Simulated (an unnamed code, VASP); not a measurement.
# Two plane-wave programs on Si4PI

File INCAR:

```
SYSTEM = Si4PI
ALGO = Normal ; EDIFF = 1E-6
EDIFFG = -0.01 ; ENCUT = 600
GGA = PE ; IBRION = 2
ISIF = 3 ; ISMEAR = 0
LASPH = .True. ; LCHARG = .False.
LREAL = .False. ; LWAVE = .False.
NELM = 80 ; NSW = 100
PREC = Accurate ; SIGMA = 0.1
```

Contents of KPOINTS:

```
k-points
0
Gamma
  8 8 8
  0 0 0
```

POSCAR

```
Si4PI
1.0
    0.0000000000      3.7940278891      3.7940278891
    3.7940278891      0.0000000000      3.7940278891
    3.7940278891      3.7940278891      0.0000000000
Si P I
4 1 1
Direct
    0.1254055466      0.6237833601      0.1254055466
    0.1254055466      0.1254055466      0.1254055466
    0.6237833601      0.1254055466      0.1254055466
    0.1254055466      0.1254055466      0.6237833601
    0.5000000000      0.5000000000      0.5000000000
    0.7500000000      0.7500000000      0.7500000000
```

Input for the unnamed code:

```yaml
crystal:
  lattice:
    - [0.0, 3.7940278891, 3.7940278891]
    - [3.7940278891, 0.0, 3.7940278891]
    - [3.7940278891, 3.7940278891, 0.0]
  atoms:
    - { symbol: Si, position: [0.1254055466, 0.6237833601, 0.1254055466] }
    - { symbol: Si, position: [0.1254055466, 0.1254055466, 0.1254055466] }
    - { symbol: Si, position: [0.6237833601, 0.1254055466, 0.1254055466] }
    - { symbol: Si, position: [0.1254055466, 0.1254055466, 0.6237833601] }
    - { symbol: P, position: [0.5, 0.5, 0.5] }
    - { symbol: I, position: [0.75, 0.75, 0.75] }
basis:
  ecutwfc: 420
kpoints:
  mp_grid: { grid: [8, 8, 8] }
hamiltonian:
  xc: pbe
scf:
  occupations: { method: gaussian, width: 0.1 }
output:
  forces: true
  stress: true
  eigenvalues: true
relax:
  adjacent_minimum: "off"
  f_tol: 0.01
  max_steps: 80
  cell: { stress_tol: 0.05 }
```

Alike in both runs: task relaxation of cell and atoms; functional PBE; k mesh 8 × 8 × 8; occupations gaussian, width 0.1 eV; no spin polarisation.

|  | VASP | unnamed code |
| --- | --- | --- |
| version | VASP 6.6.1 | unnamed code |
| potentials or method | VASP PAW PBE potentials, release 64 (Si, P, I) | scalar-relativistic, plane waves, PAW |
| plane-wave cutoff (eV) | 600 | 420 |
| valence electrons in the cell | 28 | 38 |

|  | VASP | unnamed code | unnamed code less VASP |
| --- | --- | --- | --- |
| gap on the k mesh at the Fermi level, each at its own relaxed structure (eV) | none | none | - |
| relaxed volume (Å³/atom) | 18.32 | 18.32 | +0.004 |
| relaxed length of the cell vector where the two differ most in proportion (Å) | 5.377 | 5.377 | +0.0004 |

A gap of «none» marks a metal or a gap that the smearing closes. VASP's potentials hold 28 valence electrons a cell and the unnamed code's 38, so a difference there can come from the potentials and not from the codes.

Spin-orbit coupling is off throughout.

Time and hardware:

|  | unnamed code | VASP |
| --- | --- | --- |
| wall time | 67 s | not given |
| run on | 1 thread | 1 core |
| processor | Arm Neoverse N1 | Intel Xeon Platinum 8275CL (Skylake/Cascade Lake) |
| launch command | `dft run input.yaml --threads 1 --pin off --max-ram 2560MiB --backend cpu --events-out ev --progress --plain --runs-dir out` | `mpirun -np 1 vasp_std > vasp.out` |

Each time is that of a single run on a shared host, so it is rough. The unnamed code's time covers its whole relaxation, of 4 steps. The unnamed code was a development build. These times show the scale of the cost.
